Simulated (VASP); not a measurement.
# As in VASP: single point with PBE+D4

Aim: the single point of As with PBE+D4.

Everything below comes from runs of VASP 6.6.1. Logs are shortened: lines on timing, memory, paths and dates and some standing lists are left out, and cuts for length are marked.

### 1 The cell of the first run

The cell holds a sheet with vacuum, 2 atoms: a = 3.600 Å, b = 3.600 Å, c = 15.400 Å, α = 90.00°, β = 90.00°, γ = 120.00°.

### 2 Single point, PBE+D4

The input, INCAR:

```
ALGO     = Normal         # electronic algorithm
DIPOL    = 0.5 0.5 0.500
EDIFF    = 1E-6           # SCF threshold, eV
ENCUT    = 400            # plane-wave cutoff, eV
GGA      = PE             # functional
GGA_COMPAT= False        
IDIPOL   = 3            
ISIF     = 2              # what is computed and relaxed
ISMEAR   = 0              # smearing method
IVDW     = 13             # dispersion correction
LASPH    = True           # aspherical terms in the spheres
LCHARG   = False          # write CHGCAR
LDIPOL   = True         
LREAL    = False          # projectors in reciprocal space
LWAVE    = False          # write WAVECAR
NBANDS   = 12             # bands
NELM     = 120            # most SCF steps
NELMDL   = -8           
PREC     = Accurate       # precision mode
SIGMA    = 0.03           # smearing width, eV
```

The input, KPOINTS:

```
k-points
0
Gamma
  12 12 1
```

The input, POSCAR:

```
As
1.0
    3.6000000000      0.0000000000      0.0000000000
   -1.8000000000      3.1176914536      0.0000000000
    0.0000000000      0.0000000000     15.4000000000
As
2
Direct
    0.3333330000      0.6666670000      0.4545454545
    0.6666670000      0.3333330000      0.5454545455
```

Potentials or basis: VASP PAW PBE potentials, release 64 (As).

Command:

```bash
$ cat potpaw_PBE.64/As/POTCAR > POTCAR
$ mpirun -np 1 vasp_std > vasp.out
```

OUTCAR:

```text
EDIFF = 1E-6
   ENCUT = 400
   GGA = PE
   ISIF = 2
   ISMEAR = 0
   IVDW = 13
   LASPH = True
   LREAL = False
   NELM = 120
   NELMDL = -8
   PREC = Accurate

 ion  position               nearest neighbor table
   1  0.333  0.667  0.455-   2 2.51   2 2.51   2 2.51
   2  0.667  0.333  0.545-   1 2.51   1 2.51   1 2.51

  LATTYP: Found a hexagonal cell.
 ALAT       =     3.6000000000
 C/A-ratio  =     4.2777777778

  Lattice vectors:

 A1 = (   3.6000000000,   0.0000000000,   0.0000000000)
 A2 = (  -1.8000000000,   3.1176914536,   0.0000000000)
 A3 = (   0.0000000000,   0.0000000000,  15.4000000000)

Analysis of symmetry for initial positions (statically):
=====================================================================
 Subroutine PRICEL returns:
 Original cell was already a primitive cell.

 Routine SETGRP: Setting up the symmetry group for a
 hexagonal supercell.

 Subroutine GETGRP returns: Found 12 space group operations
 (whereof 12 operations were pure point group operations)
 out of a pool of 24 trial point group operations.

The static configuration has the point symmetry D_3d.

Analysis of symmetry for dynamics (positions and initial velocities):
=====================================================================
 Subroutine PRICEL returns:
 Original cell was already a primitive cell.

 Routine SETGRP: Setting up the symmetry group for a
 hexagonal supercell.

 Subroutine GETGRP returns: Found 12 space group operations
 (whereof 12 operations were pure point group operations)
 out of a pool of 24 trial point group operations.

The dynamic configuration has the point symmetry D_3d.

 Subroutine INISYM returns: Found 12 space group operations
 (whereof 12 operations are pure point group operations),
 and found     1 'primitive' translations

----------------------------------------------------------------------------------------

                                     Primitive cell

  volume of cell :     172.8448

  direct lattice vectors                    reciprocal lattice vectors
     3.600000000  0.000000000  0.000000000     0.277777778  0.160375075  0.000000000
    -1.800000000  3.117691454  0.000000000     0.000000000  0.320750150  0.000000000
     0.000000000  0.000000000 15.400000000     0.000000000  0.000000000  0.064935065

  length of vectors
     3.600000000  3.600000000 15.400000000     0.320750150  0.320750150  0.064935065

  position of ions in fractional coordinates (direct lattice)
     0.333333000  0.666667000  0.454545454
     0.666667000  0.333333000  0.545454546

  ion indices of the primitive-cell ions
   primitive index   ion index
                 1           1
                 2           2

----------------------------------------------------------------------------------------

 KPOINTS: k-points

Automatic generation of k-mesh.
 Grid dimensions read from file:
 generate k-points for:   12   12    1

 Generating k-lattice:

  Cartesian coordinates                     Fractional coordinates (reciprocal lattice)
     0.023148148  0.013364590  0.000000000     0.083333333  0.000000000  0.000000000
     0.000000000  0.026729179  0.000000000     0.000000000  0.083333333  0.000000000
     0.000000000  0.000000000  0.064935065     0.000000000  0.000000000  1.000000000

  Length of vectors
     0.026729179  0.026729179  0.064935065

  Shift w.r.t. Gamma in fractional coordinates (k-lattice)
     0.000000000  0.000000000  0.000000000

 Subroutine IBZKPT returns following result:
 ===========================================

 Found     19 irreducible k-points:

 Following reciprocal coordinates:
            Coordinates               Weight
  0.000000  0.000000  0.000000      1.000000
  0.083333  0.000000  0.000000      6.000000
  0.166667  0.000000  0.000000      6.000000
  0.250000  0.000000  0.000000      6.000000
  0.333333  0.000000  0.000000      6.000000
  0.416667  0.000000  0.000000      6.000000
[... 11 lines left out ...]
  0.333333  0.250000  0.000000     12.000000
  0.333333  0.333333  0.000000      2.000000
   k-points           NKPTS =     19   k-points in BZ     NKDIM =     19   number of bands    NBANDS=     12
   number of dos      NEDOS =    301   number of ions     NIONS =      2
   total plane-waves  NPLWV =  57600
   dimension x,y,z NGX =    24 NGY =   24 NGZ =  100
   dimension x,y,z NGXF=    48 NGYF=   48 NGZF=  200
   ions per type =               2
   NGX,Y,Z   is equivalent  to a cutoff of  11.08, 11.08, 10.80 a.u.
   NGXF,Y,Z  is equivalent  to a cutoff of  22.17, 22.17, 21.59 a.u.
 SYSTEM =  unknown system
   PREC   = accura    normal or accurate (medium, high low for compatibility)
   ISTART =      0    job   : 0-new  1-cont  2-samecut
   ICHARG =      2    charge: 1-file 2-atom 10-const
   ISPIN  =      1    spin polarized calculation?
   LNONCOLLINEAR =      F non collinear calculations
   LSORBIT =      F    spin-orbit coupling
   LASPH  =      T    aspherical Exc in radial PAW
   ENCUT  =  400.0 eV  29.40 Ry    5.42 a.u.   5.87  5.87 25.11*2*pi/ulx,y,z
   NELM   =    120;   NELMIN=  2; NELMDL= -8     # of ELM steps
   EDIFF  = 0.1E-05   stopping-criterion for ELM
   LREAL  =      F    real-space projection
   EDIFFG = 0.1E-04   stopping-criterion for IOM
   NSW    =      0    number of steps for IOM
   IBRION =     -1    ionic relax: 0-MD 1-quasi-New 2-CG
   NFREE  =      0    steps in history (QN), initial steepest desc. (CG)
   ISIF   =      2    stress and relaxation
   ISYM   =      2    0-nonsym 1-usesym 2-fastsym
   POTIM  = 0.5000    time-step for ionic-motion
   TEBEG  =    0.0;   TEEND  =   0.0 temperature during run
   PSTRESS=    0.0 pullay stress
   NELECT =      10.0000    total number of electrons
   NUPDOWN=      -1.0000    fix difference up-down
   EMIN   =  10.00;   EMAX   =-10.00  energy-range for DOS
   EFERMI =   0.00;   METHOD = LEGACY
   ISMEAR =     0;   SIGMA  =   0.03  broadening in eV -4-tet -1-fermi 0-gaus
   EFERMI_NEDOS =   21; number of points for ismear=-14 and -15
   IALGO  =     38    algorithm
   IMIX   =      4    mixing-type and parameters
     AMIX     =   0.40;   BMIX     =  1.00
     AMIX_MAG =   1.60;   BMIX_MAG =  1.00
  volume/ion in A,a.u.               =      86.42       583.21
  Fermi-wavevector in a.u.,A,eV,Ry     =   0.633173  1.196524  5.454693  0.400909
  Thomas-Fermi vector in A             =   1.696740
   LORBIT       =      0    0 simple, 1 ext, 2 COOP (PROOUT), +10 PAW based schemes
   GGA     = PE    functional components
   LHFCALC =     F    Hartree Fock is set to
   AEXX    =    0.0000 exact exchange contribution
   IVDW    =    13    specifies the selected vdW correction
   LEPSILON=     F    determine dielectric tensor
   LRPA    =     F    only Hartree local field effects (RPA)
 non-spin polarized calculation
 Gauss-broadening in eV      SIGMA  =   0.03
  energy-cutoff  :      400.00
  volume of cell :      172.84
 maximum number of plane-waves:      3166
 NGX is ok and might be reduce to    24

 number of electron      10.0000000 magnetization

 number of electron       9.9999998 magnetization

 dipolmoment           0.000000      0.000000     -0.000000 electrons x Angstroem

 Free energy of the ion-electron system (eV)
  ---------------------------------------------------
  ext. energy  EPLUGINS =         0.00000000
  ---------------------------------------------------
  free energy    TOTEN  =        -9.33302820 eV

  energy without entropy =       -9.33302820  energy(sigma->0) =       -9.33302820

 E-fermi :  -2.7394     XC(G=0):  -3.3832

 val. band max:       -2.8864701309   @ k =   0.0000   0.0000   0.0000
 cond. band min:      -1.2955349334   @ k =   0.3333   0.0000   0.0000
 fundamental gap:      1.5909351975
 Fermi energy:        -2.7393586574

 k-point     1 :       0.0000    0.0000    0.0000
  band No.  band energies     occupation
      1     -16.3858      2.00000
      2     -10.0962      2.00000
      3      -3.4812      2.00000
      4      -2.8865      2.00000
      5      -2.8865      2.00000
      6      -0.9368      0.00000
      7       0.6006      0.00000
      8       0.6006      0.00000
      9       2.0218      0.00000
     10       2.0814      0.00000
     11       3.6074      0.00000
     12       4.6087      0.00000

 k-point     2 :       0.0833    0.0000    0.0000
  band No.  band energies     occupation
      1     -16.2934      2.00000
      2     -10.0828      2.00000
      3      -3.7813      2.00000
      4      -3.4359      2.00000
      5      -3.0936      2.00000
      6      -0.3191      0.00000
      7       0.4898      0.00000
      8       0.8102      0.00000
      9       2.1547      0.00000
     10       2.1957      0.00000
     11       3.7049      0.00000
     12       4.7186      0.00000

 k-point     3 :       0.1667    0.0000    0.0000
  band No.  band energies     occupation
      1     -16.0190      2.00000
      2     -10.0897      2.00000
      3      -5.1042      2.00000
      4      -3.5526      2.00000
      5      -3.3381      2.00000
      6      -0.6444      0.00000
      7       1.1751      0.00000
      8       1.2209      0.00000
      9       2.4416      0.00000
     10       2.5836      0.00000
     11       3.9391      0.00000
     12       4.9735      0.00000

 k-point     4 :       0.2500    0.0000    0.0000
  band No.  band energies     occupation
      1     -15.5725      2.00000
      2     -10.2747      2.00000
      3      -6.1129      2.00000
      4      -4.0382      2.00000
      5      -3.3417      2.00000
      6      -1.1788      0.00000
      7       1.4038      0.00000
      8       1.5170      0.00000
      9       2.8138      0.00000
     10       3.0728      0.00000
     11       4.3059      0.00000
     12       5.2518      0.00000

 k-point     5 :       0.3333    0.0000    0.0000
  band No.  band energies     occupation
      1     -14.9805      2.00000
      2     -10.8144      2.00000
      3      -6.5289      2.00000
      4      -4.4323      2.00000
      5      -3.6739      2.00000
      6      -1.2955      0.00000
      7       0.9280      0.00000
      8       1.6165      0.00000
      9       3.4834      0.00000
     10       3.5639      0.00000
     11       4.4486      0.00000
     12       5.7346      0.00000
[... 153 lines left out ...]
      1     -13.6647      2.00000
      2     -12.1444      2.00000
      3      -6.6611      2.00000
      4      -5.3622      2.00000
      5      -4.4843      2.00000
      6      -0.2561      0.00000
      7       0.7456      0.00000
      8       1.2532      0.00000
      9       3.8918      0.00000
     10       5.8148      0.00000
     11       5.9342      0.00000
     12       6.0822      0.00000

 k-point    17 :       0.2500    0.2500    0.0000
  band No.  band energies     occupation
      1     -14.1002      2.00000
      2     -11.6010      2.00000
      3      -6.6264      2.00000
      4      -5.8435      2.00000
      5      -3.9736      2.00000
      6      -0.2954      0.00000
      7       0.5739      0.00000
      8       1.9782      0.00000
      9       4.5487      0.00000
     10       4.6747      0.00000
     11       5.1697      0.00000
     12       5.5773      0.00000

 k-point    18 :       0.3333    0.2500    0.0000
  band No.  band energies     occupation
      1     -13.4642      2.00000
      2     -12.2440      2.00000
      3      -7.0342      2.00000
      4      -5.3682      2.00000
      5      -4.4624      2.00000
      6      -0.6763      0.00000
      7       1.1671      0.00000
      8       1.7500      0.00000
      9       4.8390      0.00000
     10       5.4318      0.00000
     11       5.6866      0.00000
     12       6.1188      0.00000

 k-point    19 :       0.3333    0.3333    0.0000
  band No.  band energies     occupation
      1     -12.8382      2.00000
      2     -12.8382      2.00000
      3      -7.2641      2.00000
      4      -4.8970      2.00000
      5      -4.8970      2.00000
      6      -0.9211      0.00000
      7       1.6434      0.00000
      8       1.6434      0.00000
      9       5.1642      0.00000
     10       6.0181      0.00000
     11       6.0181      0.00000
     12       6.8043      0.00000

------------------------ aborting loop because EDIFF is reached ----------------------------------------

 vacuum level on the upper side and lower side of the slab       (xc-potential included)        -0.116        -0.116

  DFT-D4 for vdW energy calculation

  Edisp (eV):   -0.48625

  FORCE on cell =-STRESS in cart. coord.  units (eV):
  Direction    XX          YY          ZZ          XY          YZ          ZX
  --------------------------------------------------------------------------------------
  -------------------------------------------------------------------------------------
  Total      -0.41692    -0.41692    -0.08014     0.00000    -0.00000     0.00000
  in kB      -3.86467    -3.86467    -0.74289     0.00000    -0.00000     0.00000
  external pressure =       -2.82 kB  Pullay stress =        0.00 kB

 VOLUME and BASIS-vectors are now :
 -----------------------------------------------------------------------------
  energy-cutoff  :      400.00
  volume of cell :      172.84
      direct lattice vectors                 reciprocal lattice vectors
     3.600000000  0.000000000  0.000000000     0.277777778  0.160375075  0.000000000
    -1.800000000  3.117691454  0.000000000     0.000000000  0.320750150  0.000000000
     0.000000000  0.000000000 15.400000000     0.000000000  0.000000000  0.064935065

 POSITION                                       TOTAL-FORCE (eV/Angst)
 -----------------------------------------------------------------------------------
     -0.00000      2.07846      7.00000        -0.000000      0.000000      0.056545
      1.80000      1.03923      8.40000         0.000000     -0.000000     -0.056545
 -----------------------------------------------------------------------------------
    total drift:                               -0.000000      0.000000      0.000000

  FREE ENERGIE OF THE ION-ELECTRON SYSTEM (eV)
  ---------------------------------------------------
  free  energy   TOTEN  =        -9.8192802254 eV

  energy  without entropy=       -9.8192802254  energy(sigma->0) =       -9.81928023

 vacuum level on the upper side and lower side of the slab         2.336         2.336
```

It took 42 s on 1 thread of Intel Xeon 8481C, shared host; peak memory 0.23 GiB.

What came out:

```yaml
Free_energy: -9.8193 eV
Largest_force: 0.057 eV/Å
Band_gap_on_the_k_mesh: 1.59 eV (least direct gap 1.95 eV)
Dispersion_energy_per_atom: -0.243 eV
```

Forces in eV/Å, atoms in the order of the input:
```
As   0.000  0.000  0.057
As   0.000  0.000 -0.057
```
